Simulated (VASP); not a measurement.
Input of a VASP 6.6.1 run:

Contents of INCAR:

```
PREC = Accurate
ENCUT = 520
EDIFF = 1E-6
ISMEAR = -1
SIGMA = 0.06122561905347299
LREAL = False
LASPH = True
NELM = 60
ALGO = Normal
ISIF = 2
LWAVE = False
LCHARG = False
GGA = PE
NBANDS = 12
```

Contents of KPOINTS:

```
regular mesh
0
Gamma
  42 42 42
```

Contents of POSCAR:

```
Cd
1.0
    0.0000000000      2.2218547561      2.2218547561
    2.2218547561      0.0000000000      2.2218547561
    2.2218547561      2.2218547561      0.0000000000
Cd
1
Direct
    0.0000000000      0.0000000000      0.0000000000
```

Potentials or basis: VASP PAW PBE potentials, release 64 (Cd).

The run is started by

```sh
$ cat potpaw_PBE.64/Cd/POTCAR > POTCAR
$ mpirun -np 1 vasp_std > vasp.out
```

Estimate the pressure.

2.2 GPa.

What does it give for the band gap on the k mesh?

Zero (bands 6 and 7 overlap by 3.17 eV).

Timing: the PBE single point behind this needed 97 s (wall time) on one MPI rank of Intel Xeon 6975P-C (Granite Rapids). The host was shared with other jobs.
